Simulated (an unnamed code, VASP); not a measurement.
Two plane-wave programs on Cs

INCAR

```
SYSTEM = Cs
  ALGO = Normal
  EDIFF = 1E-7
  EDIFFG = -0.01
  ENCUT = 500
  GGA = PE
  GGA_COMPAT = .FALSE.
  IBRION = 2
  ISIF = 3
  ISMEAR = 0
  LASPH = .TRUE.
  LCHARG = .FALSE.
  LREAL = .FALSE.
  LWAVE = .FALSE.
  NELM = 120
  NELMIN = 4
  NSW = 100
  PREC = Accurate
  SIGMA = 0.1
```

KPOINTS

```
k-points
0
G
  9 9 8
  0 0 0
```

File POSCAR:

```
Cs
1.0
    7.8293200967      0.0000000000      0.0000000000
   -3.9146600483      6.7803900980      0.0000000000
    0.0000000000      0.0000000000      6.6738888299
Cs
3
Direct
    0.3333333333      0.6666666667      0.5000000000
    0.0000000000      0.0000000000      0.0000000000
    0.6666666667      0.3333333333      0.5000000000
```

Input for the unnamed code:

```yaml
crystal:
  lattice:
    - [7.8293200967, 0.0, 0.0]
    - [-3.9146600483, 6.780390098, 0.0]
    - [0.0, 0.0, 6.6738888299]
  atoms:
    - { symbol: Cs, position: [0.3333333333, 0.6666666667, 0.5] }
    - { symbol: Cs, position: [0.0, 0.0, 0.0] }
    - { symbol: Cs, position: [0.6666666667, 0.3333333333, 0.5] }
basis:
  ecutwfc: 420
kpoints:
  mp_grid: { grid: [9, 9, 8] }
hamiltonian:
  xc: pbe
scf:
  occupations: { method: gaussian, width: 0.1 }
output:
  forces: true
  stress: true
  eigenvalues: true
relax:
  adjacent_minimum: "off"
  f_tol: 0.01
  max_steps: 80
  cell: { stress_tol: 0.05 }
```

Alike in both runs: task relaxation of cell and atoms; functional PBE; k mesh 9 × 9 × 8; occupations gaussian, width 0.1 eV; no spin polarisation.

|  | VASP | unnamed code |
| --- | --- | --- |
| version | VASP 6.6.1 | unnamed code |
| potentials or method | VASP PAW PBE potentials, release 64 (Cs_sv) | scalar-relativistic, plane waves, PAW |
| plane-wave cutoff (eV) | 500 | 420 |
| valence electrons in the cell | 27 | 27 |

VASP gave:

```
gap on the k mesh at the Fermi level, each at its own relaxed structure (eV)  : none
relaxed volume (Å³/atom)                                                      : 118.14
relaxed length of the cell vector where the two differ most in proportion (Å) : 8.812
```

What did the unnamed code give for the same quantities?

gap on the k mesh at the Fermi level, each at its own relaxed structure (eV): none; relaxed volume (Å³/atom): 117.36; relaxed length of the cell vector where the two differ most in proportion (Å): 8.792.

A gap of «none» marks a metal or a gap that the smearing closes.

Spin-orbit coupling is off throughout.
